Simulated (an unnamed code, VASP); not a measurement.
# One calculation of Mg, two programs

File INCAR:

```
SYSTEM = Mg
ALGO = Fast ; EDIFF = 1E-6
ENCUT = 520 ; GGA = PE
ISIF = 2 ; ISMEAR = -1
LASPH = .TRUE. ; LCHARG = .TRUE.
LELF = .TRUE. ; LREAL = .FALSE.
LVHAR = .TRUE. ; LWAVE = .FALSE.
NBANDS = 10 ; NELM = 80
PREC = Accurate ; SIGMA = 0.05
```

Contents of KPOINTS:

```
k-points
0
G
  10 10 10
  0 0 0
```

POSCAR

```
Mg
1.0
    1.5601812256      0.9007710507      7.5426928680
   -1.5601812256      0.9007710507      7.5426928680
    0.0000000000     -1.8015421012      7.5426928680
Mg
3
Direct
    0.7780644100      0.7780644100      0.7780644100
    0.2219355900      0.2219355900      0.2219355900
    0.0000000000      0.0000000000      0.0000000000
```

input.yaml

```yaml
crystal:
  lattice:
    - [1.5601812256, 0.9007710507, 7.542692868]
    - [-1.5601812256, 0.9007710507, 7.542692868]
    - [0.0, -1.8015421012, 7.542692868]
  atoms:
    - { symbol: Mg, position: [0.77806441, 0.77806441, 0.77806441] }
    - { symbol: Mg, position: [0.22193559, 0.22193559, 0.22193559] }
    - { symbol: Mg, position: [0.0, 0.0, 0.0] }
hamiltonian:
  xc: pbe
  pseudopotentials: { kind: paw }
kpoints:
  mp_grid: { grid: [10, 10, 10] }
scf:
  occupations: { method: fermi_dirac, width: 0.05 }
output:
  forces: true
  stress: true
  eigenvalues: true
```

Alike in both runs: task single point; functional PBE; k mesh 10 × 10 × 10; occupations fermi-dirac, width 0.05 eV; no spin polarisation.

|  | VASP | unnamed code |
| --- | --- | --- |
| version | VASP 6.6.1 | unnamed code |
| potentials or method | VASP PAW PBE potentials, release 64 (Mg) | unnamed-code PAW |
| plane-wave cutoff (eV) | 520 | 420 |
| valence electrons in the cell | 6 | 30 |

```tsv
	VASP	unnamed code	unnamed code less VASP
gap on the k mesh at the Fermi level (eV)	none	none	-
pressure (GPa)	3.4	3.5	+0.12
traceless stress, the component that is largest in VASP (GPa)	1.04	1.05	+0.001
rms of the force components (eV/Å)	0.010	0.010	+0.0002
```

Atom by atom the forces differ by 0.000 eV/Å (rms over components). A gap of «none» marks a metal or a gap that the smearing closes. The functional is the same, so the differences come from potentials, cutoffs and numerics. VASP's potentials hold 6 valence electrons a cell and the unnamed code's 30, so a difference there can come from the potentials and not from the codes.

Time and hardware:

|  | VASP | unnamed code |
| --- | --- | --- |
| wall time | not given | 2.7 s |
| run on | 1 core | 2 threads |
| processor | Intel Xeon 8259CL | Arm Neoverse V1 |
| launch command | `mpirun -np 1 vasp_std > vasp.out` | `dft run input.yaml --threads 2 --pin off --max-ram 5120MiB --backend cpu --events-out ev --progress --plain --runs-dir out` |

Each run was timed once on a shared host, so it is rough. A time includes anything else that the run computed. The unnamed code was a development build. These times show the scale of the cost.
